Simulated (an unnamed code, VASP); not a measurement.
**One calculation of Cu, two programs**

```
Cu
1.0
    -1.46310    1.46310    1.27405
     1.46310   -1.46310    1.27405
     1.46310    1.46310   -1.27405
Cu
1
Direct
  0.00000 0.00000 0.00000
```

Alike in both runs: task single point; functional LDA; k mesh 22 × 22 × 22; occupations gaussian, width 0.15 eV; no spin polarisation.

|  | VASP | unnamed code |
| --- | --- | --- |
| version | VASP 6.6.1 | unnamed code |
| potentials or method | VASP PAW LDA potentials, release 64 (Cu), cutoff 520 eV | scalar-relativistic, plane waves, PAW |
| valence electrons in the cell | 11 | 19 |

|  | VASP | unnamed code | unnamed code less VASP |
| --- | --- | --- | --- |
| gap on the k mesh at the Fermi level (eV) | none | none | - |
| pressure (GPa) | 1.8 | 0.9 | -0.92 |
| traceless stress, the component that is largest in VASP (GPa) | 2.08 | 2.02 | -0.061 |

LDA's correlation is that of Perdew and Zunger in VASP and of Perdew and Wang (1992) in the unnamed code. A gap of «none» marks a metal or a gap that the smearing closes. VASP's potentials hold 11 valence electrons a cell and the unnamed code's 19, so a difference there can come from the potentials and not from the codes.

Run times:

- unnamed code: 3.4 s of wall time on 1 thread of an AMD EPYC 9R45 (Zen 5), started by `dft run input.yaml --threads 1 --pin off --max-ram 2048MiB --backend cpu --events-out ev --progress --plain --runs-dir out`.

Each time is that of a single run on a host shared with other jobs, which can slow it. A time includes anything else that the run computed. The unnamed code was a development build. These times show the scale of the cost.
